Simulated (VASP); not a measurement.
Set up this calculation in VASP 6.6.1, as the native input.

| Property | Result |
| --- | --- |
| Task | single point |
| Functional | PBE |
| Dispersion | D3(BJ) |
| Potentials or basis | VASP PAW PBE potentials, release 64 (Mo_sv, S, Se) |
| Cutoff | 400 eV |
| k mesh | 12 × 12 × 1 |
| Occupations | gaussian, width 0.02 eV |
| Spin | no spin polarisation |
| Dipole correction | yes |
| Further INCAR settings | ALGO = Normal; EDIFF = 1e-06; NBANDS = 20; NELMDL = -8 |

The structure of MoSeS lies in POSCAR:

```
MoSeS
1.0
    3.2171348817     -0.0000000003      0.0000000000
   -1.6085674406      2.7861205351      0.0000000000
    0.0000000000      0.0000000000     30.2636487452
Mo S Se
1 1 1
Direct
    0.0000000000      0.0000000000      0.4401200841
    0.3333333333      0.6666666667      0.4907954752
    0.3333333333      0.6666666667      0.3836427000
```

These files were run (other wordings do the same):

INCAR

```
SYSTEM = MoSeS
ALGO = Normal ; DIPOL = 0.5 0.5 0.438
EDIFF = 1E-6 ; ENCUT = 400
GGA = PE ; GGA_COMPAT = .False.
IDIPOL = 3 ; ISIF = 2
ISMEAR = 0 ; IVDW = 12
LASPH = .True. ; LCHARG = .True.
LDIPOL = .True. ; LELF = .True.
LREAL = .False. ; LVACPOTAV = .True.
LVHAR = .True. ; LWAVE = .False.
NBANDS = 20 ; NELM = 120
NELMDL = -8 ; PREC = Accurate
SIGMA = 0.02
```

KPOINTS

```
k-points
0
Gamma
  12 12 1
  0 0 0
```

Potentials or basis: VASP PAW PBE potentials, release 64 (Mo_sv, S, Se).

The run is started by

```console
$ cat potpaw_PBE.64/Mo_sv/POTCAR potpaw_PBE.64/S/POTCAR potpaw_PBE.64/Se/POTCAR > POTCAR
$ mpirun -np 1 vasp_std > vasp.out
```

It gave:

```yaml
Largest_force: 0.046 eV/Å
Band_gap_on_the_k_mesh: 1.67 eV
Dispersion_energy_per_atom: -0.333 eV
```

Run time: 2 min on 1 thread of Intel Xeon 8481C, on a shared host, peak memory 0.35 GiB.
